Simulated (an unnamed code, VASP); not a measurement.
GeSe in VASP and in the unnamed code

```
Ge Se
1.0
     3.96286    0.00000    0.00000
     0.00000    4.23349    0.00000
     0.00000    0.00000   22.70204
Ge Se
4 4
Direct
  0.75000 0.59896 0.20214
  0.25000 0.09896 0.30888
  0.50000 0.22396 0.48013
  0.00000 0.72396 0.58687
  0.25000 0.01749 0.19822
  0.75000 0.51749 0.31279
  0.00000 0.64249 0.47621
  0.50000 0.14249 0.59079
```

Alike in both runs: task single point; functional PBE; dispersion D3(BJ); k mesh 7 × 6 × 1; occupations gaussian, width 0.05 eV; no spin polarisation.

|  | VASP | unnamed code |
| --- | --- | --- |
| version | VASP 6.6.1 | unnamed code |
| potentials or method | VASP PAW PBE potentials, release 64 (Ge_d, Se) | scalar-relativistic, plane waves, PAW |
| plane-wave cutoff (eV) | 410 | 420 |
| valence electrons in the cell | 80 | 120 |

```tsv
	VASP	unnamed code	unnamed code less VASP
gap on the k mesh at the Fermi level (eV)	1.19	1.19	+0.002
least direct gap on the mesh (eV)	1.46	1.47	+0.007
rms of the force components (eV/Å)	0.049	0.043	-0.0057
```

VASP's potentials hold 80 valence electrons a cell and the unnamed code's 120, so a difference there can come from the potentials and not from the codes. The unnamed code's warnings: dispersion switch in reach.

Cost of the runs:

- unnamed code: 36 s of wall time on 2 threads of an Arm Neoverse V2, started by `dft run input.yaml --threads 2 --pin off --max-ram 6144MiB --backend cpu --events-out ev --progress --plain --runs-dir out`.

Each time is that of a single run on a host shared with other jobs, which can slow it. A run may also have computed things that aren't shown. The unnamed code was a development build. These times show the scale of the cost.
